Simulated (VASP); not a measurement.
A run of VASP 6.6.1 is set up as follows.

INCAR

```
PREC = Accurate
ENCUT = 520
EDIFF = 1E-6
ISMEAR = -1
SIGMA = 0.05
LREAL = F
LASPH = T
NELM = 100
ALGO = Fast
ISIF = 2
LWAVE = F
LCHARG = F
GGA = PE
IBRION = 2
NSW = 60
EDIFFG = -0.01
```

KPOINTS

```
Automatic mesh
0
Gamma
  6 6 6
```

File POSCAR:

```
HfRu3
1.0
    3.9953307300      0.0000000000      0.0000000000
    0.0000000000      3.9953307300      0.0000000000
    0.0000000000      0.0000000000      3.9557730000
Hf Ru
1 3
Direct
    0.0000000000      0.0000000000      0.0000000000
    0.0000000000      0.5000000000      0.5000000000
    0.5000000000      0.0000000000      0.5000000000
    0.5000000000      0.5000000000      0.0000000000
```

Potentials or basis: VASP PAW PBE potentials, release 64 (Hf_pv, Ru_pv).

Run with:

```console
$ cat potpaw_PBE.64/Hf_pv/POTCAR potpaw_PBE.64/Ru_pv/POTCAR > POTCAR
$ mpirun -np 1 vasp_std > vasp.out
```

(1) Estimate the band gap on the k mesh.

Results:

(1) zero (bands 26 and 27 overlap by 2.82 eV).

Caveat: spin-orbit coupling is left out, which moves the levels of the heavy elements.

Time and hardware: the PBE relaxation behind this (4 atoms in its input) took 94 s of wall time on one MPI rank of Intel Xeon 8481C. The host was shared, so the time is rough.
